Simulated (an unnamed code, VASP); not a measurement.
Co: VASP beside the unnamed code

```
Co
1.0
    -1.35300    1.35300    1.35300
     1.35300   -1.35300    1.35300
     1.35300    1.35300   -1.35300
Co
1
Direct
  0.00000 0.00000 0.00000
```

Alike in both runs: task single point; functional revPBE; k mesh 18 × 18 × 18; occupations fermi-dirac, width 0.1 eV; no spin polarisation.

```csv
,VASP,unnamed code
version,VASP 6.6.1,unnamed code
potentials or method,"VASP PAW PBE potentials, release 64 (Co)","plane waves (420 eV) with PAW, scalar-relativistic"
plane-wave cutoff (eV),600,420
valence electrons in the cell,9,17
```

|  | VASP | unnamed code | unnamed code less VASP |
| --- | --- | --- | --- |
| pressure (GPa) | 21.4 | 22.6 | +1.23 |

VASP's potentials were made for PBE, not for revPBE. VASP's potentials hold 9 valence electrons a cell and the unnamed code's 17, so a difference there can come from the potentials and not from the codes.

How long it took:

- unnamed code: 0.8 s of wall time on 2 threads of an Arm Neoverse V2.

Each run was timed once on a shared host, so it is rough. A time includes anything else that the run computed. The unnamed code was a development build. These times show the scale of the cost.
